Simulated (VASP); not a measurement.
# Zn: single point with PBE

Crystal: Zn.

```
Zn
1.0
     2.54723    0.00000    0.00000
    -1.27361    2.20597    0.00000
     0.00000    0.00000    9.52554
Zn
4
Direct
  0.00000 0.00000 0.00000
  0.00000 0.00000 0.50000
  0.33333 0.66667 0.25000
  0.66667 0.33333 0.75000
```

- Program: VASP 6.6.1
- Task: single point
- Functional: PBE
- Potentials or basis: VASP PAW PBE potentials, release 64 (Zn)
- Cutoff: 520 eV
- k mesh: 18 × 18 × 5
- Occupations: fermi-dirac, width 0.1 eV
- Spin: no spin polarisation
- Dipole correction: no
- Further INCAR settings: ALGO = Normal; EDIFF = 1e-06; NBANDS = 32

```json
{
  "Pressure": "13.7 GPa",
  "Band gap on the k mesh": "zero (bands 24 and 25 overlap by 4.83 eV)"
}
```

Stress tensor (GPa, compression positive):
```
14.43  0.00  0.00
 0.00 14.43  0.00
 0.00  0.00 12.09
```

Levels at points of the mesh, in eV from the Fermi level:
```csv
k point,band 21,band 22,band 23,band 24,band 25,band 26,band 27,band 28
"(0.00, 0.00, 0.00)",-7.48,-7.35,-7.35,-4.40,-3.06,4.82,4.82,14.50
"(0.50, 0.00, 0.00)",-3.25,-2.65,-2.30,-1.86,0.18,0.29,3.37,4.16
```

It took 4.5 min on 1 thread of AMD EPYC 9755 128-Core Processor, on a shared host, peak memory 0.23 GiB.

Caveat: the cell stands under pressure.
